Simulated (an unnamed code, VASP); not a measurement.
## Ga2GeO2 in VASP and in the unnamed code

```
Ga Ge O
1.0
     5.67641    0.00000    0.00000
     0.00000    5.67641    0.00000
     0.00000    0.00000    4.44019
Ga Ge O
4 2 4
Direct
  0.50000 0.23110 0.00000
  0.50000 0.76890 0.00000
  0.76890 0.50000 0.50000
  0.23110 0.50000 0.50000
  0.00000 0.00000 0.75000
  0.00000 0.00000 0.25000
  0.27126 0.50000 0.00000
  0.72874 0.50000 0.00000
  0.50000 0.27126 0.50000
  0.50000 0.72874 0.50000
```

Change from the starting cell: species swapped into the EuB2C2 type (P4_2/mmc, No. 131).

Alike in both runs: functional PBE; k mesh 4 × 4 × 4; occupations gaussian, width 0.1 eV; no spin polarisation.

The unnamed code relaxed the structure, and its values are those at the end. VASP's run is a single point on that final structure, the one shown.

|  | VASP | unnamed code |
| --- | --- | --- |
| version | VASP 6.6.1 | unnamed code |
| potentials or method | VASP PAW PBE potentials, release 64 (Ga_d, Ge_d, O) | scalar-relativistic, plane waves, PAW |
| plane-wave cutoff (eV) | 520 | 420 |
| valence electrons in the cell | 104 | 104 |

|  | VASP | unnamed code | unnamed code less VASP |
| --- | --- | --- | --- |
| gap on the k mesh at the Fermi level (eV) | none | none | - |
| pressure (GPa) | 0.3 | 0.0 | -0.34 |
| rms of the force components (eV/Å) | 0.040 | 0.001 | -0.0385 |

A gap of «none» marks a metal or a gap that the smearing closes. The functional is the same, so the differences come from potentials, cutoffs and numerics.

How long it took:

- unnamed code: 158 s of wall time on 1 thread of an Intel Xeon at 2.5 GHz (Skylake/Cascade Lake), started by `dft run input.yaml --threads 1 --pin off --max-ram 2560MiB --backend cpu --events-out ev --progress --plain --runs-dir out`.

Each time is that of a single run on a shared host, so it is rough. The unnamed code's time covers its whole relaxation, of 7 steps. The unnamed code was a development build.
